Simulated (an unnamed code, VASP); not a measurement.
# MgO: VASP beside the unnamed code

```
Mg O
1.0
     0.00000    2.12683    2.12683
     2.12683    0.00000    2.12683
     2.12683    2.12683    0.00000
Mg O
1 1
Cartesian
  0.0000 0.0000 0.0000
  2.1268 2.1268 2.1268
```

Alike in both runs: functional PBE; k mesh 10 × 10 × 10; occupations gaussian, width 0.02 eV; no spin polarisation.

The unnamed code relaxed the structure, and its values are those at the end. VASP's run is a single point on that final structure, the one shown.

|  | VASP | unnamed code |
| --- | --- | --- |
| version | VASP 6.6.1 | unnamed code |
| potentials or method | VASP PAW PBE potentials, release 64 (Mg_sv, O) | scalar-relativistic, plane waves, PAW |
| plane-wave cutoff (eV) | 840 | 420 |
| valence electrons in the cell | 16 | 16 |

The unnamed code gave:

- gap on the k mesh at the Fermi level (eV): 4.46
- least direct gap on the mesh (eV): 4.46
- pressure (GPa): 0.0

Problem. Which values does VASP return?

Solution. gap on the k mesh at the Fermi level (eV): 4.46; least direct gap on the mesh (eV): 4.46; pressure (GPa): 0.1.

With one functional, cell and mesh, what is left measures potentials, basis and numerics.

Cost of the runs:

- unnamed code: 6 s of wall time on 1 thread of an Arm Neoverse V2, started by `dft run input.yaml --threads 1 --pin off --max-ram 3072MiB --backend cpu --events-out ev --progress --plain --runs-dir out`.

Each run was timed once on a host shared with other jobs, which can slow it. The unnamed code's time covers its whole relaxation, of 7 steps. The unnamed code was a development build.
